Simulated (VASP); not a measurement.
# CaCu2S2 in VASP: notebook

Runs on CaCu2S2. Level: PBEsol+D3(BJ)+U. Tasks: single point.

Everything below comes from runs of VASP 6.6.1. Logs are shortened: lines on timing, memory, paths and dates and some standing lists are left out, and cuts for length are marked.

## (1) The cell of the first run

The typed cell holds 5 atoms: a = 3.933 Å, b = 3.933 Å, c = 6.544 Å, α = 89.99°, β = 90.01°, γ = 119.98°.

## (2) Single point, PBEsol+D3(BJ)+U

INCAR

```
SYSTEM = CaCu2S2
PREC = Accurate
ENCUT = 520
EDIFF = 1E-6
ISMEAR = 1
SIGMA = 0.1
LREAL = .False.
LASPH = .True.
NELM = 150
ALGO = Normal
ISIF = 2
LWAVE = .False.
LCHARG = .False.
LMAXMIX = 4
LDAU = .True.
LDAUTYPE = 2
LDAUL = -1 2 -1
LDAUU = 0 3 0
LDAUJ = 0 0 0
LDAUPRINT = 1
GGA = PS
IVDW = 12
ISYM = 0
NBANDS = 30
```

KPOINTS

```
Automatic mesh
0
Gamma
  6 6 4
  0.5 0.5 0.5
```

POSCAR

```
CaCu2S2
1.0
    3.9332531621      0.0005387427     -0.0002450975
   -1.9661600162      3.4065665293      0.0002450975
   -0.0004057794      0.0002342769      6.5443625170
Ca Cu S
1 2 2
Direct
    0.0000000000      0.0000000000      0.0000000000
    0.3333156253      0.6666843747      0.3763212100
    0.6666843747      0.3333156253      0.6236787900
    0.3333524339      0.6666475661      0.7413642474
    0.6666475661      0.3333524339      0.2586357526
```

Potentials or basis: VASP PAW PBE potentials, release 64 (Ca_sv, Cu, S).

Command:

```sh
> cat potpaw_PBE.64/Ca_sv/POTCAR potpaw_PBE.64/Cu/POTCAR potpaw_PBE.64/S/POTCAR > POTCAR
> mpirun -np 1 vasp_std > vasp.out
```

OUTCAR:

```text
SYSTEM = CaCu2S2
   PREC = Accurate
   ENCUT = 520
   EDIFF = 1E-6
   ISMEAR = 1
   LREAL = .False.
   LASPH = .True.
   NELM = 150
   ISIF = 2
   GGA = PS
   IVDW = 12
   ISYM = 0
 IVDW          = 12

 ion  position               nearest neighbor table
   1  0.000  0.000  0.000-   5 2.83   4 2.83   5 2.83   4 2.83   4 2.83   5 2.83
   2  0.333  0.667  0.376-   4 2.39   5 2.40   5 2.40   5 2.40   3 2.79   3 2.79   3 2.79
   3  0.667  0.333  0.624-   5 2.39   4 2.40   4 2.40   4 2.40   2 2.79   2 2.79   2 2.79
   4  0.333  0.667  0.741-   2 2.39   3 2.40   3 2.40   3 2.40   1 2.83   1 2.83   1 2.83
   5  0.667  0.333  0.259-   3 2.39   2 2.40   2 2.40   2 2.40   1 2.83   1 2.83   1 2.83

IMPORTANT INFORMATION: All symmetrisations will be switched off!
NOSYMM: (Re-)initialisation of all symmetry stuff for point group C_1.

----------------------------------------------------------------------------------------

                                     Primitive cell

  volume of cell :      87.6941

  direct lattice vectors                    reciprocal lattice vectors
     3.933253162  0.000538743 -0.000245098     0.254222373  0.146728930  0.000010510
    -1.966160016  3.406566529  0.000245098    -0.000040205  0.293527499 -0.000010510
    -0.000405779  0.000234277  6.544362517     0.000009523 -0.000005498  0.152803272

  length of vectors
     3.933253207  3.933253207  6.544362534     0.293527502  0.293527502  0.152803272

  position of ions in fractional coordinates (direct lattice)
     0.000000000  0.000000000  0.000000000
     0.333315625  0.666684375  0.376321210
     0.666684375  0.333315625  0.623678790
     0.333352434  0.666647566  0.741364247
     0.666647566  0.333352434  0.258635753

  ion indices of the primitive-cell ions
   primitive index   ion index
                 1           1
                 2           2
                 3           3
                 4           4
                 5           5

----------------------------------------------------------------------------------------

 KPOINTS: Automatic mesh

Automatic generation of k-mesh.
 Grid dimensions read from file:
 generate k-points for:    6    6    4

 Generating k-lattice:

  Cartesian coordinates                     Fractional coordinates (reciprocal lattice)
     0.042370396  0.024454822  0.000001752     0.166666667 -0.000000000  0.000000000
    -0.000006701  0.048921250 -0.000001752     0.000000000  0.166666667  0.000000000
     0.000002381 -0.000001374  0.038200818     0.000000000  0.000000000  0.250000000

  Length of vectors
     0.048921250  0.048921250  0.038200818

  Shift w.r.t. Gamma in fractional coordinates (k-lattice)
     0.500000000  0.500000000  0.500000000

 Subroutine IBZKPT returns following result:
 ===========================================

 Found     72 irreducible k-points:

 Following reciprocal coordinates:
            Coordinates               Weight
  0.083333  0.083333  0.125000      2.000000
  0.083333  0.083333 -0.125000      2.000000
  0.250000  0.083333  0.125000      2.000000
  0.083333  0.250000 -0.125000      2.000000
  0.416667  0.083333  0.125000      2.000000
  0.083333  0.416667 -0.125000      2.000000
[... 16 lines left out ...]
  0.250000  0.416667  0.125000      2.000000
  0.416667  0.250000 -0.125000      2.000000
 [... further k-points ...]
   k-points           NKPTS =     72   k-points in BZ     NKDIM =     72   number of bands    NBANDS=     30
   number of dos      NEDOS =    301   number of ions     NIONS =      5
[... 52 lines left out ...]
 Methfessel and Paxton  Order N= 1 SIGMA  =   0.10
  energy-cutoff  :      520.00
  volume of cell :       87.69
 maximum number of plane-waves:      2380
 NGX is ok and might be reduce to    30
   NGX = 15   NGY = 15   NGZ = 25

atom =   2  type =  2  l = 2

 onsite density matrix

spin component  1

  0.9416 -0.0001  0.0000  0.0048 -0.0000
 -0.0001  0.9411 -0.0000 -0.0000  0.0047
  0.0000 -0.0000  0.9337  0.0000 -0.0000
  0.0048 -0.0000  0.0000  0.9412 -0.0001
 -0.0000  0.0047 -0.0000 -0.0001  0.9416

spin component  2

  0.9416 -0.0001  0.0000  0.0048 -0.0000
 -0.0001  0.9411 -0.0000 -0.0000  0.0047
  0.0000 -0.0000  0.9337  0.0000 -0.0000
  0.0048 -0.0000  0.0000  0.9412 -0.0001
 -0.0000  0.0047 -0.0000 -0.0001  0.9416

 occupancies and eigenvectors

  o =  0.9337  v =  0.0073  0.0016 -1.0000 -0.0028 -0.0042  0.0000  0.0000  0.0000  0.0000  0.0000      0.0000  0.0000  0.0000  0.0000  0.0000  0.0000  0.0000  0.0000  0.0000  0.0000
  o =  0.9337  v =  0.0000  0.0000  0.0000  0.0000  0.0000  0.0073  0.0016 -1.0000 -0.0028 -0.0042      0.0000  0.0000  0.0000  0.0000  0.0000  0.0000  0.0000  0.0000  0.0000  0.0000
  o =  0.9366  v = -0.5980 -0.3615 -0.0081  0.6266  0.3450  0.0000  0.0000  0.0000  0.0000  0.0000      0.0000  0.0000  0.0000  0.0000  0.0000  0.0000  0.0000  0.0000  0.0000  0.0000
  o =  0.9366  v =  0.0000  0.0000  0.0000  0.0000  0.0000 -0.5980 -0.3615 -0.0081  0.6266  0.3450      0.0000  0.0000  0.0000  0.0000  0.0000  0.0000  0.0000  0.0000  0.0000  0.0000
  o =  0.9367  v = -0.3447  0.6271 -0.0000  0.3618 -0.5975  0.0000  0.0000  0.0000  0.0000  0.0000      0.0000  0.0000  0.0000  0.0000  0.0000  0.0000  0.0000  0.0000  0.0000  0.0000
  o =  0.9367  v =  0.0000  0.0000  0.0000  0.0000  0.0000 -0.3447  0.6271 -0.0000  0.3618 -0.5975      0.0000  0.0000  0.0000  0.0000  0.0000  0.0000  0.0000  0.0000  0.0000  0.0000
  o =  0.9460  v =  0.0000  0.0000  0.0000  0.0000  0.0000  0.3621  0.5973  0.0000  0.3450  0.6269      0.0000  0.0000  0.0000  0.0000  0.0000  0.0000  0.0000  0.0000  0.0000  0.0000
  o =  0.9460  v =  0.3621  0.5973  0.0000  0.3450  0.6269  0.0000  0.0000  0.0000  0.0000  0.0000      0.0000  0.0000  0.0000  0.0000  0.0000  0.0000  0.0000  0.0000  0.0000  0.0000
  o =  0.9462  v =  0.0000  0.0000  0.0000  0.0000  0.0000 -0.6264  0.3453 -0.0039 -0.5979  0.3618      0.0000  0.0000  0.0000  0.0000  0.0000  0.0000  0.0000  0.0000  0.0000  0.0000
  o =  0.9462  v = -0.6264  0.3453 -0.0039 -0.5979  0.3618  0.0000  0.0000  0.0000  0.0000  0.0000      0.0000  0.0000  0.0000  0.0000  0.0000  0.0000  0.0000  0.0000  0.0000  0.0000

atom =   3  type =  2  l = 2

 onsite density matrix

spin component  1

  0.9416 -0.0001  0.0000  0.0048 -0.0000
 -0.0001  0.9411 -0.0000 -0.0000  0.0047
  0.0000 -0.0000  0.9337  0.0000 -0.0000
  0.0048 -0.0000  0.0000  0.9412 -0.0001
 -0.0000  0.0047 -0.0000 -0.0001  0.9416

spin component  2

  0.9416 -0.0001  0.0000  0.0048 -0.0000
 -0.0001  0.9411 -0.0000 -0.0000  0.0047
  0.0000 -0.0000  0.9337  0.0000 -0.0000
  0.0048 -0.0000  0.0000  0.9412 -0.0001
 -0.0000  0.0047 -0.0000 -0.0001  0.9416

 occupancies and eigenvectors

  o =  0.9337  v =  0.0073  0.0016 -1.0000 -0.0028 -0.0042  0.0000  0.0000  0.0000  0.0000  0.0000      0.0000  0.0000  0.0000  0.0000  0.0000  0.0000  0.0000  0.0000  0.0000  0.0000
  o =  0.9337  v =  0.0000  0.0000  0.0000  0.0000  0.0000  0.0073  0.0016 -1.0000 -0.0028 -0.0042      0.0000  0.0000  0.0000  0.0000  0.0000  0.0000  0.0000  0.0000  0.0000  0.0000
  o =  0.9366  v = -0.5980 -0.3614 -0.0081  0.6266  0.3449  0.0000  0.0000  0.0000  0.0000  0.0000      0.0000  0.0000  0.0000  0.0000  0.0000  0.0000  0.0000  0.0000  0.0000  0.0000
  o =  0.9366  v =  0.0000  0.0000  0.0000  0.0000  0.0000 -0.5980 -0.3614 -0.0081  0.6266  0.3449      0.0000  0.0000  0.0000  0.0000  0.0000  0.0000  0.0000  0.0000  0.0000  0.0000
  o =  0.9367  v = -0.3446  0.6272  0.0000  0.3617 -0.5975  0.0000  0.0000  0.0000  0.0000  0.0000      0.0000  0.0000  0.0000  0.0000  0.0000  0.0000  0.0000  0.0000  0.0000  0.0000
  o =  0.9367  v =  0.0000  0.0000  0.0000  0.0000  0.0000 -0.3446  0.6272  0.0000  0.3617 -0.5975      0.0000  0.0000  0.0000  0.0000  0.0000  0.0000  0.0000  0.0000  0.0000  0.0000
  o =  0.9460  v =  0.0000  0.0000  0.0000  0.0000  0.0000  0.3620  0.5974  0.0000  0.3449  0.6270      0.0000  0.0000  0.0000  0.0000  0.0000  0.0000  0.0000  0.0000  0.0000  0.0000
  o =  0.9460  v =  0.3620  0.5974  0.0000  0.3449  0.6270  0.0000  0.0000  0.0000  0.0000  0.0000      0.0000  0.0000  0.0000  0.0000  0.0000  0.0000  0.0000  0.0000  0.0000  0.0000
  o =  0.9462  v =  0.0000  0.0000  0.0000  0.0000  0.0000 -0.6265  0.3452 -0.0039 -0.5979  0.3617      0.0000  0.0000  0.0000  0.0000  0.0000  0.0000  0.0000  0.0000  0.0000  0.0000
  o =  0.9462  v = -0.6265  0.3452 -0.0039 -0.5979  0.3617  0.0000  0.0000  0.0000  0.0000  0.0000      0.0000  0.0000  0.0000  0.0000  0.0000  0.0000  0.0000  0.0000  0.0000  0.0000

 number of electron      43.9999973 magnetization

 Free energy of the ion-electron system (eV)
  ---------------------------------------------------
  ext. energy  EPLUGINS =         0.00000000
  ---------------------------------------------------
  free energy    TOTEN  =       -22.57265025 eV

  energy without entropy =      -22.57319425  energy(sigma->0) =      -22.57283158

 E-fermi :   5.1299     XC(G=0): -10.5732

 val. band max:        5.0802011068   @ k =  -0.0833   0.0833   0.1250
 cond. band min:       6.9756957744   @ k =  -0.0833   0.0833   0.1250
 fundamental gap:      1.8954946676
 Fermi energy:         5.1299327617

 k-point     1 :       0.0833    0.0833    0.1250
  band No.  band energies     occupation
      1     -35.0652      2.00000
      2     -16.2447      2.00000
      3     -16.1763      2.00000
      4     -16.1528      2.00000
      5      -8.3490      2.00000
      6      -7.6206      2.00000
[... 781 lines left out ...]
     29      11.4976      0.00000
     30      11.8868      0.00000

 [... further k-points ...]

------------------------ aborting loop because EDIFF is reached ----------------------------------------

 Edisp (eV)   -1.79046

 E8    (eV) :    -1.1579

  FORCE on cell =-STRESS in cart. coord.  units (eV):
  Direction    XX          YY          ZZ          XY          YZ          ZX
  --------------------------------------------------------------------------------------
  -------------------------------------------------------------------------------------
  Total      -4.12788    -4.13323    -4.12904    -0.00460    -0.00092     0.00161
  in kB     -75.41657   -75.51439   -75.43790    -0.08396    -0.01689     0.02947
  external pressure =      -75.46 kB  Pullay stress =        0.00 kB

 VOLUME and BASIS-vectors are now :
 -----------------------------------------------------------------------------
  energy-cutoff  :      520.00
  volume of cell :       87.69
      direct lattice vectors                 reciprocal lattice vectors
     3.933253162  0.000538743 -0.000245098     0.254222373  0.146728930  0.000010510
    -1.966160016  3.406566529  0.000245098    -0.000040205  0.293527499 -0.000010510
    -0.000405779  0.000234277  6.544362517     0.000009523 -0.000005498  0.152803272

 POSITION                                       TOTAL-FORCE (eV/Angst)
 -----------------------------------------------------------------------------------
      0.00000      0.00000      0.00000        -0.000003      0.000001      0.000046
      0.00005      2.27137      2.46286        -0.000216      0.000127      0.016640
      1.96663      1.13597      4.08150         0.000202     -0.000125     -0.016576
      0.00012      2.27133      4.85184        -0.000007      0.000005     -0.128824
      1.96656      1.13601      1.69252         0.000023     -0.000010      0.128714
 -----------------------------------------------------------------------------------
    total drift:                               -0.000005     -0.000009      0.000106

  FREE ENERGIE OF THE ION-ELECTRON SYSTEM (eV)
  ---------------------------------------------------
  free  energy   TOTEN  =       -24.3631056638 eV

  energy  without entropy=      -24.3636496564  energy(sigma->0) =      -24.36328699
```

Wall time 4.7 min (1 thread of Intel Xeon 8481C, shared host); peak memory 0.33 GiB.

Results:

* Free energy: -24.3631 eV
* Pressure: -7.5 GPa
* Largest force: 0.129 eV/Å
* Band gap on the k mesh: 1.90 eV
* Dispersion energy per atom: -0.358 eV

Forces in eV/Å, atoms in the order of the input:
```
Ca   0.000  0.000  0.000
Cu   0.000  0.000  0.017
Cu   0.000  0.000 -0.017
S    0.000  0.000 -0.129
S    0.000  0.000  0.129
```

Eigenvalues of the final occupation matrices:
| site | spin | trace | eigenvalues |
| --- | --- | --- | --- |
| site 2 d | 1 | 4.70 | 0.93 0.94 0.94 0.95 0.95 |
| site 2 d | 2 | 4.70 | 0.93 0.94 0.94 0.95 0.95 |
| site 3 d | 1 | 4.70 | 0.93 0.94 0.94 0.95 0.95 |
| site 3 d | 2 | 4.70 | 0.93 0.94 0.94 0.95 0.95 |

Caveat: three body term missing; the cell stands under tension; the PAW data sets were made with another functional, which shifts forces and pressure a little; a shifted mesh leaves out Γ, where band edges can lie. A k mesh can miss the band edges.

(Part 1 of 2 ends here.)
